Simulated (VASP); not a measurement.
Runs of VASP 6.6.1 on Hg. The structure is that of space group Im-3m (No. 229), or close to it. The cells are those of the table. 

```csv
task,cell,cutoff (eV),gap on the mesh (eV),pressure (GPa)
relaxation of cell and atoms,"relaxed to 40 GPa from a = 2.841 Å, angles 109.5°, 1 atom",600,none,40.0
relaxation of cell and atoms,"relaxed to 40 GPa from a = 2.842 Å, angles 109.5°, 1 atom",600,none,40.0
relaxation of cell and atoms,"relaxed from a = 3.373 Å, angles 109.5°, 1 atom",600,none,0.0
single point,"a = 2.841 Å, angles 109.5°, 1 atom",520,none,41.7
single point,"a = 3.373 Å, angles 109.5°, 1 atom",520,none,(a)
```

Alike in all rows: level PBE; potentials or basis VASP PAW PBE potentials, release 64 (Hg); no spin polarisation; k mesh 16 × 16 × 16; smearing fermi-dirac 0.05 eV.

Task: Estimate the missing entries.

Result: (a) 0.1.

Caveats: spin-orbit coupling is left out, which moves the levels of the heavy elements; the cell is relaxed towards a set pressure, so the run minimises the enthalpy, not the energy (at least some runs); the cell stands under pressure (at least some runs).

A k mesh can miss the band edges, and the runs leave out spin-orbit coupling on Hg.

A gap of «none» marks levels without a gap at the run's occupations.

Wall time of the runs: PBE single point (2 runs), 17 to 35 s each; PBE cell relaxation (3 runs), 30 s to 1.9 min each. They ran on one MPI rank of Intel Xeon Platinum 8275CL (Skylake/Cascade Lake). Launch command: `mpirun -np 1 vasp_std > vasp.out`. The times give a sense of scale, and aren't a controlled comparison. The hosts were shared with other jobs, which can slow a run.
